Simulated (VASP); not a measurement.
# B2C3 (P6mm) in VASP: notebook, part 2 of 2

VASP 6.6.1. Earlier steps stand in the parts before.

### Step 3. Single point, PBE

This run uses another cell than the first one, of 10.29 Å³/atom.

Contents of INCAR:

```
SYSTEM = B2C3
ALGO = Normal
EDIFF = 1E-7
ENCUT = 520
GGA = PE
ISIF = 2
ISMEAR = 0
LASPH = .True.
LCHARG = .False.
LREAL = .False.
LWAVE = .False.
NBANDS = 17
NELM = 60
PREC = Accurate
SIGMA = 0.1
```

Contents of KPOINTS:

```
k-points
0
Gamma
  6 6 4
  0 0 0
```

Contents of POSCAR:

```
B2C3
1.0
    3.6211794600      0.0000000000      0.0000000000
   -1.8105897300      3.1360334000      0.0000000000
    0.0000000000      0.0000000000      4.5311664900
B C
2 3
Direct
    0.3333333300      0.6666666700      0.3509944500
    0.6666666700      0.3333333300      0.3509944500
    0.3333333300      0.6666666700      0.9919074200
    0.6666666700      0.3333333300      0.9919074200
    0.0000000000      0.0000000000      0.6237499500
```

Potentials or basis: VASP PAW PBE potentials, release 64 (B, C).

Launch:

```sh
$ cat potpaw_PBE.64/B/POTCAR potpaw_PBE.64/C/POTCAR > POTCAR
$ mpirun -np 1 vasp_std > vasp.out
```

Run time: 24 s. Hardware: 1 thread of AMD EPYC 7R43 (Zen 3), shared host; peak memory 0.13 GiB.

It converged, with:

* Free energy: -26.9090 eV
* Pressure: -34.1 GPa
* Largest force: 2.429 eV/Å
* Band gap on the k mesh: zero (bands 9 and 10 overlap by 0.73 eV)

Forces on the atoms (eV/Å):
```
B    0.000  0.000  0.214
B    0.000  0.000  0.214
C    0.000  0.000  1.000
C    0.000  0.000  1.000
C    0.000  0.000 -2.429
```

Stress tensor (GPa, compression positive):
```
-44.16   0.00   0.00
  0.00 -44.16   0.00
  0.00   0.00 -14.09
```

Levels at points of the mesh, in eV from the Fermi level:
| k point | band 6 | band 7 | band 8 | band 9 | band 10 | band 11 | band 12 | band 13 |
| --- | --- | --- | --- | --- | --- | --- | --- | --- |
| (0.00, 0.00, 0.00) | -3.25 | -0.94 | -0.62 | -0.62 | 0.84 | 1.68 | 1.68 | 2.26 |
| (0.50, 0.00, 0.00) | -4.42 | -4.00 | -0.87 | -0.42 | -0.29 | 1.27 | 2.21 | 4.24 |
| (0.00, 0.00, 0.50) | -3.02 | -2.39 | -0.12 | -0.12 | 0.60 | 1.01 | 1.01 | 2.30 |
| (0.50, 0.00, 0.50) | -3.12 | -2.78 | -2.29 | -0.91 | 1.92 | 2.32 | 2.95 | 3.83 |

Caveat: the stress differs along the axes, from -44 to -14 GPa; forces of over 1 eV/Å act on the atoms, so gaps and moduli don't describe the material at rest.

### Step 4. Relaxation of cell and atoms, PBE

This run uses another cell than the first one, of 10.29 Å³/atom.

Contents of INCAR:

```
SYSTEM = B2C3
PREC = Accurate ; ENCUT = 600
EDIFF = 1E-6 ; ISMEAR = 0
SIGMA = 0.1 ; LREAL = .FALSE.
LASPH = .TRUE. ; NELM = 100
ALGO = Normal ; ISIF = 3
LWAVE = .FALSE. ; LCHARG = .FALSE.
GGA = PE ; IBRION = 2
NSW = 90 ; EDIFFG = -0.04
```

Contents of KPOINTS:

```
regular mesh
0
G
  6 6 4
  0 0 0
```

POSCAR is that of step 3.

Launch:

```sh
$ cat potpaw_PBE.64/B/POTCAR potpaw_PBE.64/C/POTCAR > POTCAR
$ mpirun -np 1 vasp_std > vasp.out
```

Run time: 5.9 min. Hardware: 1 thread of AMD EPYC 7R43 (Zen 3), shared host; peak memory 0.15 GiB.

Results (log left out):

- Free energy: -33.7284 eV
- Relaxed volume: 7.76 Å³/atom
- Relaxed cell: a = 2.796 Å, b = 2.796 Å, c = 5.730 Å, α = 90.00°, β = 90.00°, γ = 120.00°
- Space group after relaxing (to 0.1 Å): P6mm (No. 183)
- Energy gained by relaxing: 1363.5 meV/atom
- Ionic steps: 21
- Pressure after relaxing: -0.3 GPa
- Largest force after relaxing: 0.036 eV/Å
- Band gap on the k mesh: zero (bands 9 and 10 overlap by 2.06 eV)

Forces in eV/Å, atoms in the order of the input:
```
B    0.000  0.000 -0.036
B    0.000  0.000 -0.036
C    0.000  0.000  0.018
C    0.000  0.000  0.018
C    0.000  0.000  0.036
```

Stress tensor (GPa, compression positive):
```
-0.59  0.00  0.00
 0.00 -0.59  0.00
 0.00  0.00  0.36
```

Step by step:
```
step  energy change (eV)  largest force (eV/Å)  pressure (GPa)  volume (Å³)
   1              0.0000                2.4292          -34.22        51.46
   2             -3.4836                3.3352           -2.91        36.63
   3             -3.7631                4.0836           16.88        33.45
   4             -5.3601                3.5266           27.46        29.98
   5             -5.4245                2.7641           47.92        28.52
   6             -5.4651                3.0819           39.70        29.01
   7             -6.1355                1.8756           11.69        31.55
   8             -6.3277                1.1493          -10.81        34.77
   9             -6.3330                1.1356           -8.38        34.34
  10             -6.5138                0.8994           -2.45        34.21
  11             -6.6188                0.6403            7.34        34.00
  12             -6.6207                0.6474            9.27        33.96
  13             -6.7283                0.3811            4.03        35.21
  14             -6.7705                0.2355           -0.25        36.62
  15             -6.7975                0.0420            0.64        37.12
  16             -6.8074                0.2713            2.22        37.88
  17             -6.8084                0.1985            1.85        37.71
  18             -6.8126                0.2312           -1.00        38.48
  19             -6.8126                0.2291           -0.83        38.43
  20             -6.8163                0.0982           -0.56        38.61
  21             -6.8176                0.0361           -0.27        38.79
```

Final structure:
```xyz
5
Lattice="2.7957 0.0000 0.0000 -1.3979 2.4212 0.0000 0.0000 0.0000 5.7303" Properties=species:S:1:pos:R:3 pbc="T T T"
B     0.0000    1.6141    2.0910
B     1.3979    0.8071    2.0910
C     0.0000    1.6141    0.2924
C     1.3979    0.8071    0.2924
C     0.0000    0.0000    2.7373
```

Levels at points of the mesh, in eV from the Fermi level:
```
           k point  band 5  band 6  band 7  band 8  band 9  band 10  band 11  band 12  band 13
(0.00, 0.00, 0.00)   -4.69   -3.30   -3.30   -2.56   -2.08    -2.08     1.36     2.97     5.84
(0.50, 0.00, 0.00)   -9.09   -6.03   -5.85   -4.26   -0.99     1.54     3.07     3.73     5.92
(0.00, 0.00, 0.50)   -4.68   -4.03   -3.30   -3.30   -2.09    -2.09     1.36     4.96     4.96
(0.50, 0.00, 0.50)   -9.08   -6.05   -5.56   -3.80   -1.42     1.46     2.63     2.89     6.02
```

Caveat: the volume moved by over 15 % at a fixed basis, so the end points are rough.

### Step 5. Single point, PBE, collinear spin

Contents of INCAR:

```
PREC = Accurate ; ENCUT = 520
EDIFF = 1E-6 ; ISMEAR = 0
SIGMA = 0.1 ; LREAL = F
LASPH = T ; NELM = 150
ALGO = Normal ; ISIF = 2
LWAVE = F ; LCHARG = F
ISPIN = 2 ; MAGMOM = 0 0 1 1 1
LORBIT = 11 ; GGA = PE
NBANDS = 21
```

Contents of KPOINTS:

```
regular mesh
0
Gamma
  6 6 4
```

Contents of POSCAR:

```
B2C3
1.0
    2.7936021591      0.0000000000      0.0000000000
   -1.3968010795      2.4193304378      0.0000000000
    0.0000000000      0.0000000000      6.0870547318
B C
2 3
Direct
    0.3333333333      0.6666666667      0.3587209546
    0.6666666667      0.3333333333      0.3587209546
    0.3333333333      0.6666666667      0.0632818464
    0.6666666667      0.3333333333      0.0632818464
    0.0000000000      0.0000000000      0.4655480881
```

Launch:

```sh
$ cat potpaw_PBE.64/B/POTCAR potpaw_PBE.64/C/POTCAR > POTCAR
$ mpirun -np 1 vasp_std > vasp.out
```

It took 99 s on 1 thread of AMD EPYC 7R43 (Zen 3), shared host; peak memory 0.15 GiB.

It converged, with:

* Free energy: -33.7306 eV
* Pressure: 0.2 GPa
* Largest force: 0.012 eV/Å
* Band gap on the k mesh: zero (filled and empty bands overlap)
* Net moment: 0.00 μB per cell
* Valence electrons inside the program's atomic spheres: B 2.18; C 2.35, 2.42 (each value once)

Forces in eV/Å, atoms in the order of the input:
```
B    0.000  0.000  0.012
B    0.000  0.000  0.012
C    0.000  0.000 -0.011
C    0.000  0.000 -0.011
C    0.000  0.000 -0.001
```

Stress tensor (GPa, compression positive):
```
0.14 0.00 0.00
0.00 0.14 0.00
0.00 0.00 0.23
```

Levels at points of the mesh, in eV from the Fermi level:
Spin up:
```csv
k point,band 5,band 6,band 7,band 8,band 9,band 10,band 11,band 12,band 13,band 14
"(0.00, 0.00, 0.00)",-4.69,-3.26,-3.26,-2.85,-2.07,-2.07,1.38,2.86,4.98,4.98
"(0.50, 0.00, 0.00)",-9.07,-6.05,-5.79,-4.15,-1.05,1.55,3.03,3.51,5.94,7.99
"(0.00, 0.00, 0.50)",-4.69,-3.81,-3.26,-3.26,-2.08,-2.08,1.38,4.97,4.97,5.09
"(0.50, 0.00, 0.50)",-9.07,-6.06,-5.64,-3.90,-1.30,1.49,2.80,2.93,5.99,8.49
```
Spin down:
| k point | band 6 | band 7 | band 8 | band 9 | band 10 | band 11 | band 12 | band 13 |
| --- | --- | --- | --- | --- | --- | --- | --- | --- |
| (0.00, 0.00, 0.00) | -3.26 | -3.26 | -2.85 | -2.07 | -2.07 | 1.38 | 2.86 | 4.98 |
| (0.50, 0.00, 0.00) | -6.05 | -5.79 | -4.15 | -1.05 | 1.55 | 3.03 | 3.51 | 5.94 |
| (0.00, 0.00, 0.50) | -3.81 | -3.26 | -3.26 | -2.08 | -2.08 | 1.38 | 4.97 | 4.97 |
| (0.50, 0.00, 0.50) | -6.06 | -5.64 | -3.90 | -1.30 | 1.49 | 2.80 | 2.93 | 5.99 |

Caveat: the k points lie up to 0.43 Å⁻¹ apart, too coarse for converged energies and pressures of a metal; this functional lacks dispersion, which binds layers or chains, so the pressure and a relaxed spacing across them are unreliable.

### Step 6. Overview

```tsv
task	spin	cell	cutoff (eV)	gap on the mesh (eV)	pressure (GPa)	largest force (eV/Å)
single point	off	a = 2.794, b = 2.794, c = 6.087 Å, angles 90.0, 90.0, 120.0°, 5 atoms, atomic positions A	520	none	0.2	0.01
single point	off	a = 3.621, b = 3.621, c = 4.531 Å, angles 90.0, 90.0, 120.0°, 5 atoms, atomic positions B	520	none	-34.1	2.43
relaxation of cell and atoms	off	relaxed from a = 3.621, b = 3.621, c = 4.531 Å, angles 90.0, 90.0, 120.0°, 5 atoms, atomic positions B	600	none	-0.3	0.04
single point	collinear	a = 2.794, b = 2.794, c = 6.087 Å, angles 90.0, 90.0, 120.0°, 5 atoms, atomic positions A	520	none	0.2	0.01
```

Alike in all rows: level PBE; potentials or basis VASP PAW PBE potentials, release 64 (B, C); k mesh 6 × 6 × 4; smearing gaussian 0.1 eV.

Caveats: some runs use coarse meshes; this functional lacks dispersion, which binds layers or chains, so the pressure and a relaxed spacing across them are unreliable (at least some runs); the stress differs along the axes, from -44 to -14 GPa (at least some runs); forces of over 1 eV/Å act on the atoms, so gaps and moduli don't describe the material at rest (at least some runs); the volume moved by over 15 % at a fixed basis, so the end points are rough (at least some runs).

Total energies depend on the potentials used, so only differences within one code and one set of settings carry meaning.
